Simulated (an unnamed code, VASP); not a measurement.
## Two plane-wave programs on Si3C

File INCAR:

```
PREC = Accurate
ENCUT = 600
EDIFF = 1E-6
ISMEAR = 0
SIGMA = 0.1
LREAL = False
LASPH = True
NELM = 60
ALGO = Normal
ISIF = 3
LWAVE = False
LCHARG = False
GGA = PE
IBRION = 2
NSW = 90
EDIFFG = -0.04
```

Contents of KPOINTS:

```
regular mesh
0
Gamma
  6 6 2
```

POSCAR

```
Si3C
1.0
    2.7434356100      0.0000000000      0.0000000000
    0.0000000000      2.7434356100      0.0000000000
    0.0000000000      0.0000000000      7.7596076900
Si C
3 1
Direct
    0.5000000000      0.5000000000      0.2500000000
    0.0000000000      0.0000000000      0.5000000000
    0.5000000000      0.5000000000      0.7500000000
    0.0000000000      0.0000000000      0.0000000000
```

Input for the unnamed code:

```yaml
crystal:
  lattice:
    - [2.74343561, 0.0, 0.0]
    - [0.0, 2.74343561, 0.0]
    - [0.0, 0.0, 7.75960769]
  atoms:
    - { symbol: Si, position: [0.5, 0.5, 0.25] }
    - { symbol: Si, position: [0.0, 0.0, 0.5] }
    - { symbol: Si, position: [0.5, 0.5, 0.75] }
    - { symbol: C, position: [0.0, 0.0, 0.0] }
basis:
  ecutwfc: 420
kpoints:
  mp_grid: { grid: [6, 6, 2] }
hamiltonian:
  xc: pbe
scf:
  occupations: { method: gaussian, width: 0.1 }
  lower_state_search: "off"
output:
  forces: true
  stress: true
  eigenvalues: true
relax:
  adjacent_minimum: "off"
  f_tol: 0.04
  max_steps: 70
  cell: { stress_tol: 0.4 }
```

Alike in both runs: task relaxation of cell and atoms; functional PBE; k mesh 6 × 6 × 2; occupations gaussian, width 0.1 eV; no spin polarisation.

|  | VASP | unnamed code |
| --- | --- | --- |
| version | VASP 6.6.1 | unnamed code |
| potentials or method | VASP PAW PBE potentials, release 64 (Si, C), cutoff 600 eV | scalar-relativistic, plane waves, PAW |
| valence electrons in the cell | 16 | 16 |

|  | VASP | unnamed code | unnamed code less VASP |
| --- | --- | --- | --- |
| gap on the k mesh at the Fermi level, each at its own relaxed structure (eV) | none | none | - |
| relaxed volume (Å³/atom) | 11.69 | 12.45 | +0.760 |
| relaxed length of the cell vector where the two differ most in proportion (Å) | 5.803 | 7.082 | +1.2794 |

A gap of «none» marks a metal or a gap that the smearing closes. One of these differences is far larger than is usual between the two programs; its cause wasn't traced.

The k mesh is coarse, so the values compare programs but aren't converged. Noted on VASP's run: the volume moved by over 15 %; too few bands were computed for a metal, which touches its energy and stress.

Cost of the runs:

|  | unnamed code | VASP |
| --- | --- | --- |
| wall time | 15 s | not given |
| run on | 1 thread | 1 core |
| processor | Intel Xeon at 2.7 GHz | Intel Xeon 8259CL |
| launch command | `dft run input.yaml --threads 1 --pin off --max-ram 2560MiB --backend cpu --events-out ev --progress --plain --runs-dir out` | `mpirun -np 1 vasp_std > vasp.out` |

Each run was timed once on a host shared with other jobs, which can slow it. The unnamed code's time covers its whole relaxation, of 11 steps. The unnamed code was a development build.
